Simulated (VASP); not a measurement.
A run of VASP 6.6.1:

File INCAR:

```
PREC = Accurate
ENCUT = 520
EDIFF = 1E-6
ISMEAR = 0
SIGMA = 0.05
LREAL = F
LASPH = T
NELM = 120
ALGO = Normal
ISIF = 2
LWAVE = F
LCHARG = F
LDIPOL = T
IDIPOL = 3
DIPOL = 0.5 0.5 0.350
GGA = PE
IVDW = 12
NBANDS = 16
GGA_COMPAT = F
NELMDL = -8
```

File KPOINTS:

```
regular mesh
0
Gamma
  12 12 1
```

The input POSCAR:

```
BN
1.0
    2.5081782805      0.0000000000      0.0000000000
   -1.2540891402      2.1721461081      0.0000000000
    0.0000000000      0.0000000000     17.5000000000
B N
2 2
Direct
    0.3333333333      0.6666666667      0.2571428571
    1.0000000000      0.0000000000      0.4428571429
    0.6666666667      0.3333333333      0.2571428571
    0.6666666667      0.3333333333      0.4428571429
```

Potentials or basis: VASP PAW PBE potentials, release 64 (B, N).

Command:

```sh
$ cat potpaw_PBE.64/B/POTCAR potpaw_PBE.64/N/POTCAR > POTCAR
$ mpirun -np 1 vasp_std > vasp.out
```

Hardware: 1 thread of Intel Xeon 8481C (shared host).

Q: Estimate the wall time of this run.

A: It took 46 s on 1 thread of Intel Xeon 8481C, on a shared host, peak memory 0.23 GiB. Counts: scf iterations 23, k points 19.
